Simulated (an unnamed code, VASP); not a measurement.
## Sr4NbO: VASP beside the unnamed code

The input INCAR:

```
SYSTEM = Sr4NbO
ALGO = Normal
EDIFF = 1E-7
ENCUT = 520
GGA = PE
ISIF = 2
ISMEAR = 0
ISPIN = 2
LASPH = .True.
LCHARG = .True.
LELF = .True.
LMAXMIX = 4
LORBIT = 11
LREAL = .False.
LVHAR = .True.
LWAVE = .False.
MAGMOM = -0.02 0.01 0.01 -0.02 0.07 0.53
NBANDS = 42
NELM = 150
PREC = Accurate
SIGMA = 0.1
```

File KPOINTS:

```
k-points
0
Gamma
  6 6 2
  0 0 0
```

Contents of POSCAR:

```
Sr4NbO
1.0
    3.4498368700      0.0000000000      0.0000000000
    0.0000000000      3.4498368700      0.0000000000
    0.0000000000      0.0000000000     13.2341308100
Sr Nb O
4 1 1
Direct
    0.5000000000      0.5000000000      0.1809719800
    0.0000000000      0.0000000000      0.6524536600
    0.0000000000      0.0000000000      0.3475463400
    0.5000000000      0.5000000000      0.8190280200
    0.5000000000      0.5000000000      0.5000000000
    0.0000000000      0.0000000000      0.0000000000
```

Input for the unnamed code:

```yaml
crystal:
  lattice:
    - [3.44983687, 0.0, 0.0]
    - [0.0, 3.44983687, 0.0]
    - [0.0, 0.0, 13.23413081]
  atoms:
    - { symbol: Sr, position: [0.5, 0.5, 0.18097198] }
    - { symbol: Sr, position: [0.0, 0.0, 0.65245366] }
    - { symbol: Sr, position: [0.0, 0.0, 0.34754634] }
    - { symbol: Sr, position: [0.5, 0.5, 0.81902802] }
    - { symbol: Nb, position: [0.5, 0.5, 0.5] }
    - { symbol: O, position: [0.0, 0.0, 0.0] }
basis:
  ecutwfc: 420
kpoints:
  mp_grid: { grid: [6, 6, 2] }
hamiltonian:
  xc: pbe
scf:
  occupations: { method: gaussian, width: 0.1 }
  lower_state_search: "off"
output:
  forces: true
  stress: true
  eigenvalues: true
  populations: true
magnetization:
  spin_polarized: true
```

Change from the starting cell: species swapped into the Ti4CuAg type (P4/mmm, No. 123).

Alike in both runs: task single point; functional PBE; k mesh 6 × 6 × 2; occupations gaussian, width 0.1 eV; collinear spin.

```csv
,VASP,unnamed code
version,VASP 6.6.1,unnamed code
potentials or method,"VASP PAW PBE potentials, release 64 (Sr_sv, Nb_sv, O)","scalar-relativistic, plane waves, PAW"
plane-wave cutoff (eV),520,420
valence electrons in the cell,59,59
```

The unnamed code gave:

```
gap on the k mesh at the Fermi level (eV)                     : none
pressure (GPa)                                                : 7.9
traceless stress, the component that is largest in VASP (GPa) : -4.00
rms of the force components (eV/Å)                            : 1.468
net moment per atom (μB)                                      : 0.08
size of the moment on the site where the two differ most (μB) : 0.49
```

Estimate VASP's values.

gap on the k mesh at the Fermi level (eV): none; pressure (GPa): 7.9; traceless stress, the component that is largest in VASP (GPa): -4.47; rms of the force components (eV/Å): 1.509; net moment per atom (μB): 0.00; size of the moment on the site where the two differ most (μB): 0.00.

Site moments also hang on the region over which each program counts them. Atom by atom the forces differ by 0.045 eV/Å (rms over components). A gap of «none» marks a metal or a gap that the smearing closes. The unnamed code's warnings: no starting moments.

Time and hardware:

|  | VASP | unnamed code |
| --- | --- | --- |
| wall time | not given | 23 s |
| run on | 1 core | 1 thread |
| processor | Intel Xeon 6975P-C (Granite Rapids) | AMD EPYC 9R45 (Zen 5) |
| launch command | `mpirun -np 1 vasp_std > vasp.out` | `dft run input.yaml --threads 1 --pin off --max-ram 2560MiB --backend cpu --events-out ev --progress --plain --runs-dir out` |

Each run was timed once on a host shared with other jobs, which can slow it. A time includes anything else that the run computed. The unnamed code was a development build. These times show the scale of the cost.
